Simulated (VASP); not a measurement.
A run of VASP 6.6.1 is set up as follows.

Contents of INCAR:

```
PREC = Accurate ; ENCUT = 520
EDIFF = 1E-7 ; ISMEAR = 0
SIGMA = 0.01 ; LREAL = False
LASPH = True ; NELM = 80
ALGO = Normal ; ISIF = 2
LWAVE = False ; LCHARG = True
GGA = PE ; LELF = True
LVHAR = True ; NBANDS = 31
```

Contents of KPOINTS:

```
Automatic mesh
0
Gamma
  6 6 6
```

POSCAR

```
Mg3ZnS4
1.0
   -2.8737568569      2.8737568569      5.7384461564
    2.8737568569     -2.8737568569      5.7384461564
    2.8737568569      2.8737568569     -5.7384461564
Mg S Zn
3 4 1
Direct
    0.7500000000      0.2500000000      0.5000000000
    0.5000000000      0.5000000000      0.0000000000
    0.2500000000      0.7500000000      0.5000000000
    0.1207126218      0.6349519402      0.0000000000
    0.8792873782      0.8792873782      0.5142393183
    0.6349519402      0.1207126218      0.0000000000
    0.3650480598      0.3650480598      0.4857606817
    0.0000000000      0.0000000000      0.0000000000
```

Potentials or basis: VASP PAW PBE potentials, release 64 (Mg, S, Zn).

Launch:

```console
$ cat potpaw_PBE.64/Mg/POTCAR potpaw_PBE.64/S/POTCAR potpaw_PBE.64/Zn/POTCAR > POTCAR
$ mpirun -np 1 vasp_std > vasp.out
```

(1) Predict the largest force.

(2) Estimate the pressure.

## Answers

(1) 0.009 eV/Å.

(2) -3.1 GPa.

Caveat: the cell stands under tension.

Cost: the PBE single point behind this (8 atoms in its input) took 4.1 min (wall time) on one MPI rank of AMD EPYC 7R13 (Zen 3). The host was shared with other jobs.
